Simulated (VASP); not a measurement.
# TmF (P4/mmm) in VASP: single point with PBE

Aim: the single point of TmF with PBE.

Everything below comes from runs of VASP 6.6.1. Logs are shortened: lines on timing, memory, paths and dates and some standing lists are left out, and cuts for length are marked.

## Step 1: The cell of the first run

Symmetry: P4/mmm, No. 123, tetragonal system. Conventional cell: a = 3.350 Å, b = 3.350 Å, c = 3.183 Å, α = 90.00°, β = 90.00°, γ = 90.00°. Tm (site symmetry 4/mmm) has 8 F at 2.85 Å and 6 Tm at 3.18 to 3.35 Å within 3.8 Å. Within 3.8 Å of F (site symmetry 4/mmm) lie 8 Tm at 2.85 Å and 6 F at 3.18 to 3.35 Å.

The cell was generated, and may not be a known phase.

## Step 2: Single point, PBE

Input file INCAR:

```
SYSTEM = TmF
PREC = Accurate
ENCUT = 800
EDIFF = 1E-6
ISMEAR = 0
SIGMA = 0.1
LREAL = .FALSE.
LASPH = .TRUE.
NELM = 300
ALGO = All
ISIF = 2
LWAVE = .FALSE.
LCHARG = .FALSE.
GGA = PE
NBANDS = 22
GGA_COMPAT = .FALSE.
LMAXMIX = 6
ISEARCH = 1
KPAR = 4
```

Input file KPOINTS:

```
regular mesh
0
G
  6 6 6
  0 0 0
```

Input file POSCAR:

```
TmF
1.0
    3.3496103600      0.0000000000      0.0000000000
    0.0000000000      3.3496103600      0.0000000000
    0.0000000000      0.0000000000      3.1834418500
Tm F
1 1
Direct
    0.0000000000      0.0000000000      0.0000000000
    0.5000000000      0.5000000000      0.5000000000
```

Potentials or basis: VASP PAW PBE potentials, release 64 (Tm, F).

On the command line:

```sh
$ cat potpaw_PBE.64/Tm/POTCAR potpaw_PBE.64/F/POTCAR > POTCAR
$ mpirun -np 4 vasp_std > vasp.out
```

OUTCAR:

```text
SYSTEM = TmF
   PREC = Accurate
   ENCUT = 800
   EDIFF = 1E-6
   ISMEAR = 0
   LREAL = .FALSE.
   LASPH = .TRUE.
   NELM = 300
   ISIF = 2
   GGA = PE

 ion  position               nearest neighbor table
   1  0.000  0.000  0.000-   2 2.85   2 2.85   2 2.85   2 2.85   2 2.85   2 2.85   2 2.85   2 2.85

   2  0.500  0.500  0.500-   1 2.85   1 2.85   1 2.85   1 2.85   1 2.85   1 2.85   1 2.85   1 2.85

  LATTYP: Found a simple tetragonal cell.
 ALAT       =     3.3496103600
 C/A-ratio  =     0.9503916897

  Lattice vectors:

 A1 = (   3.3496103600,   0.0000000000,   0.0000000000)
 A2 = (   0.0000000000,   3.3496103600,   0.0000000000)
 A3 = (   0.0000000000,   0.0000000000,   3.1834418500)

Analysis of symmetry for initial positions (statically):
=====================================================================
 Subroutine PRICEL returns:
 Original cell was already a primitive cell.

 Routine SETGRP: Setting up the symmetry group for a
 simple tetragonal supercell.

 Subroutine GETGRP returns: Found 16 space group operations
 (whereof 16 operations were pure point group operations)
 out of a pool of 16 trial point group operations.

The static configuration has the point symmetry D_4h.

Analysis of symmetry for dynamics (positions and initial velocities):
=====================================================================
 Subroutine PRICEL returns:
 Original cell was already a primitive cell.

 Routine SETGRP: Setting up the symmetry group for a
 simple tetragonal supercell.

 Subroutine GETGRP returns: Found 16 space group operations
 (whereof 16 operations were pure point group operations)
 out of a pool of 16 trial point group operations.

The dynamic configuration has the point symmetry D_4h.

 Subroutine INISYM returns: Found 16 space group operations
 (whereof 16 operations are pure point group operations),
 and found     1 'primitive' translations

----------------------------------------------------------------------------------------

                                     Primitive cell

  volume of cell :      35.7179

  direct lattice vectors                    reciprocal lattice vectors
     3.349610360  0.000000000  0.000000000     0.298542186  0.000000000  0.000000000
     0.000000000  3.349610360  0.000000000     0.000000000  0.298542186  0.000000000
     0.000000000  0.000000000  3.183441850     0.000000000  0.000000000  0.314125417

  length of vectors
     3.349610360  3.349610360  3.183441850     0.298542186  0.298542186  0.314125417

  position of ions in fractional coordinates (direct lattice)
     0.000000000  0.000000000  0.000000000
     0.500000000  0.500000000  0.500000000

  ion indices of the primitive-cell ions
   primitive index   ion index
                 1           1
                 2           2

----------------------------------------------------------------------------------------

 KPOINTS: regular mesh

Automatic generation of k-mesh.
 Grid dimensions read from file:
 generate k-points for:    6    6    6

 Generating k-lattice:

  Cartesian coordinates                     Fractional coordinates (reciprocal lattice)
     0.049757031  0.000000000  0.000000000     0.166666667  0.000000000  0.000000000
     0.000000000  0.049757031  0.000000000     0.000000000  0.166666667  0.000000000
     0.000000000  0.000000000  0.052354236     0.000000000  0.000000000  0.166666667

  Length of vectors
     0.049757031  0.049757031  0.052354236

  Shift w.r.t. Gamma in fractional coordinates (k-lattice)
     0.000000000  0.000000000  0.000000000

 Subroutine IBZKPT returns following result:
 ===========================================

 Found     40 irreducible k-points:

 Following reciprocal coordinates:
            Coordinates               Weight
  0.000000  0.000000  0.000000      1.000000
  0.166667  0.000000  0.000000      4.000000
  0.333333  0.000000  0.000000      4.000000
  0.500000  0.000000  0.000000      2.000000
  0.166667  0.166667  0.000000      4.000000
  0.333333  0.166667  0.000000      8.000000
[... 16 lines left out ...]
  0.333333  0.000000  0.333333      8.000000
  0.500000  0.000000  0.333333      4.000000
 [... further k-points ...]
   k-points           NKPTS =     40   k-points in BZ     NKDIM =     40   number of bands    NBANDS=     22
   number of dos      NEDOS =    301   number of ions     NIONS =      2
   total plane-waves  NPLWV =  30720
   dimension x,y,z NGX =    32 NGY =   32 NGZ =   30
   dimension x,y,z NGXF=    64 NGYF=   64 NGZF=   60
   ions per type =               1   1
   NGX,Y,Z   is equivalent  to a cutoff of  15.88, 15.88, 15.67 a.u.
   NGXF,Y,Z  is equivalent  to a cutoff of  31.76, 31.76, 31.33 a.u.
 SYSTEM =  TmF
   PREC   = accura    normal or accurate (medium, high low for compatibility)
   ISTART =      0    job   : 0-new  1-cont  2-samecut
   ICHARG =      2    charge: 1-file 2-atom 10-const
   ISPIN  =      1    spin polarized calculation?
   LNONCOLLINEAR =      F non collinear calculations
   LSORBIT =      F    spin-orbit coupling
   LASPH  =      T    aspherical Exc in radial PAW
   ENCUT  =  800.0 eV  58.80 Ry    7.67 a.u.   7.72  7.72  7.34*2*pi/ulx,y,z
   NELM   =    300;   NELMIN=  2; NELMDL= -5     # of ELM steps
   EDIFF  = 0.1E-05   stopping-criterion for ELM
   LREAL  =      F    real-space projection
   EDIFFG = 0.1E-04   stopping-criterion for IOM
   NSW    =      0    number of steps for IOM
   IBRION =     -1    ionic relax: 0-MD 1-quasi-New 2-CG
   NFREE  =      0    steps in history (QN), initial steepest desc. (CG)
   ISIF   =      2    stress and relaxation
   ISYM   =      2    0-nonsym 1-usesym 2-fastsym
   POTIM  = 0.5000    time-step for ionic-motion
   TEBEG  =    0.0;   TEEND  =   0.0 temperature during run
   PSTRESS=    0.0 pullay stress
   NELECT =      30.0000    total number of electrons
   NUPDOWN=      -1.0000    fix difference up-down
   EMIN   =  10.00;   EMAX   =-10.00  energy-range for DOS
   EFERMI =   0.00;   METHOD = LEGACY
   ISMEAR =     0;   SIGMA  =   0.10  broadening in eV -4-tet -1-fermi 0-gaus
   EFERMI_NEDOS =   21; number of points for ismear=-14 and -15
   IALGO  =     58    algorithm
   IMIX   =      4    mixing-type and parameters
     AMIX     =   0.40;   BMIX     =  1.00
     AMIX_MAG =   1.60;   BMIX_MAG =  1.00
  volume/ion in A,a.u.               =      17.86       120.52
  Fermi-wavevector in a.u.,A,eV,Ry     =   1.544614  2.918898 32.461238  2.385834
  Thomas-Fermi vector in A             =   2.650110
   LORBIT       =      0    0 simple, 1 ext, 2 COOP (PROOUT), +10 PAW based schemes
   GGA     = PE    functional components
   LHFCALC =     F    Hartree Fock is set to
   AEXX    =    0.0000 exact exchange contribution
   IVDW    =     0    specifies the selected vdW correction
   LEPSILON=     F    determine dielectric tensor
   LRPA    =     F    only Hartree local field effects (RPA)
 non-spin polarized calculation
 Gauss-broadening in eV      SIGMA  =   0.10
  energy-cutoff  :      800.00
  volume of cell :       35.72
 maximum number of plane-waves:      1848
 NGX is ok and might be reduce to    32

 number of electron      29.9999998 magnetization

 Free energy of the ion-electron system (eV)
  ---------------------------------------------------
  ext. energy  EPLUGINS =         0.00000000
  ---------------------------------------------------
  free energy    TOTEN  =        -9.13352637 eV

  energy without entropy =       -9.04429383  energy(sigma->0) =       -9.08891010

 E-fermi :   4.0275     XC(G=0): -10.5747

 val. band max:        4.0161703348   @ k =   0.3333   0.0000   0.3333
 cond. band min:       4.0967036095   @ k =   0.5000   0.1667   0.0000
 fundamental gap:      0.0805332747
 Fermi energy:         4.0275363665

 k-point     1 :       0.0000    0.0000    0.0000
  band No.  band energies     occupation
      1     -46.2989      2.00000
      2     -21.4944      2.00000
      3     -19.6275      2.00000
      4     -19.6275      2.00000
      5     -19.4523      2.00000
      6      -2.7494      2.00000
[... 14 lines left out ...]
     21      10.4904      0.00000
     22      16.6382      0.00000

 k-point     2 :       0.1667    0.0000    0.0000
  band No.  band energies     occupation
      1     -46.2918      2.00000
      2     -21.5486      2.00000
      3     -19.6774      2.00000
      4     -19.6134      2.00000
      5     -19.4395      2.00000
      6      -3.2218      2.00000
[... 14 lines left out ...]
     21      10.5782      0.00000
     22      15.2066      0.00000

 k-point     3 :       0.3333    0.0000    0.0000
  band No.  band energies     occupation
      1     -46.2777      2.00000
      2     -21.6685      2.00000
      3     -19.7566      2.00000
      4     -19.5850      2.00000
      5     -19.4136      2.00000
      6      -3.9197      2.00000
[... 14 lines left out ...]
     21      10.7616      0.00000
     22      14.1040      0.00000

 k-point     4 :       0.5000    0.0000    0.0000
  band No.  band energies     occupation
      1     -46.2706      2.00000
      2     -21.7335      2.00000
      3     -19.7871      2.00000
      4     -19.5707      2.00000
      5     -19.4006      2.00000
      6      -4.2052      2.00000
[... 14 lines left out ...]
     21      10.9125      0.00000
     22      13.1826      0.00000

 k-point     5 :       0.1667    0.1667    0.0000
  band No.  band energies     occupation
      1     -46.2849      2.00000
      2     -21.5668      2.00000
      3     -19.7541      2.00000
      4     -19.6200      2.00000
      5     -19.4270      2.00000
      6      -3.3388      2.00000
[... 417 lines left out ...]
 k-point    22 :       0.1667    0.0000    0.3333
  band No.  band energies     occupation
      1     -46.2535      2.00000
      2     -21.5895      2.00000
      3     -19.8850      2.00000
      4     -19.6580      2.00000
      5     -19.5485      2.00000
      6      -3.7507      2.00000
[... 14 lines left out ...]
     21       9.6105      0.00000
     22      14.2470      0.00000

 k-point    23 :       0.3333    0.0000    0.3333
  band No.  band energies     occupation
      1     -46.2399      2.00000
      2     -21.5002      2.00000
      3     -20.0136      2.00000
      4     -19.8490      2.00000
      5     -19.5237      2.00000
      6      -3.5369      2.00000
[... 14 lines left out ...]
     21       8.5308      0.00000
     22      14.1237      0.00000

 k-point    24 :       0.5000    0.0000    0.3333
  band No.  band energies     occupation
      1     -46.2330      2.00000
      2     -21.4580      2.00000
      3     -20.0300      2.00000
      4     -19.9852      2.00000
      5     -19.5113      2.00000
      6      -3.5331      2.00000
[... 14 lines left out ...]
     21       9.9680      0.00000
     22      12.4943      0.00000

 [... further k-points ...]

------------------------ aborting loop because EDIFF is reached ----------------------------------------

  FORCE on cell =-STRESS in cart. coord.  units (eV):
  Direction    XX          YY          ZZ          XY          YZ          ZX
  --------------------------------------------------------------------------------------
  -------------------------------------------------------------------------------------
  Total        0.3672122      0.3672122      0.4828637      0.0000000      0.0000000     -0.0000000
  in kB       16.4718430     16.4718430     21.6595597      0.0000000      0.0000000     -0.0000000
  external PRESSURE =      18.2010819 kB  Pullay stress =       0.0000000 kB

 VOLUME and BASIS-vectors are now :
 -----------------------------------------------------------------------------
  energy-cutoff  :      800.00
  volume of cell :       35.72
      direct lattice vectors                 reciprocal lattice vectors
     3.349610360  0.000000000  0.000000000     0.298542186  0.000000000  0.000000000
     0.000000000  3.349610360  0.000000000     0.000000000  0.298542186  0.000000000
     0.000000000  0.000000000  3.183441850     0.000000000  0.000000000  0.314125417

 POSITION                                       TOTAL-FORCE (eV/Angst)
 -----------------------------------------------------------------------------------
      0.00000      0.00000      0.00000         0.000000      0.000000      0.000000
      1.67481      1.67481      1.59172         0.000000      0.000000      0.000000
 -----------------------------------------------------------------------------------
    total drift:                                0.000000      0.000000     -0.000000

  FREE ENERGIE OF THE ION-ELECTRON SYSTEM (eV)
  ---------------------------------------------------
  free  energy   TOTEN  =        -9.1335263691 eV

  energy  without entropy=       -9.0443030591  energy(sigma->0) =       -9.08891471
```

Run time: 2.1 min. Hardware: 4 MPI ranks of Intel Xeon Platinum 8259CL at 2.50GHz (Skylake/Cascade Lake), shared host; peak memory 0.27 GiB.

Results:

```yaml
Free_energy: -9.1335 eV
Pressure: 1.8 GPa
Band_gap_on_the_k_mesh: zero (bands 15 and 16 overlap by 0.06 eV)
```

Caveat: spin-orbit coupling is left out, which moves the levels of the heavy elements; the run has no spin polarisation; semilocal functionals describe open f shells poorly, which spoils levels, moments and volumes.

The gap in the log of VASP goes by the Fermi energy; the results here count the filled bands.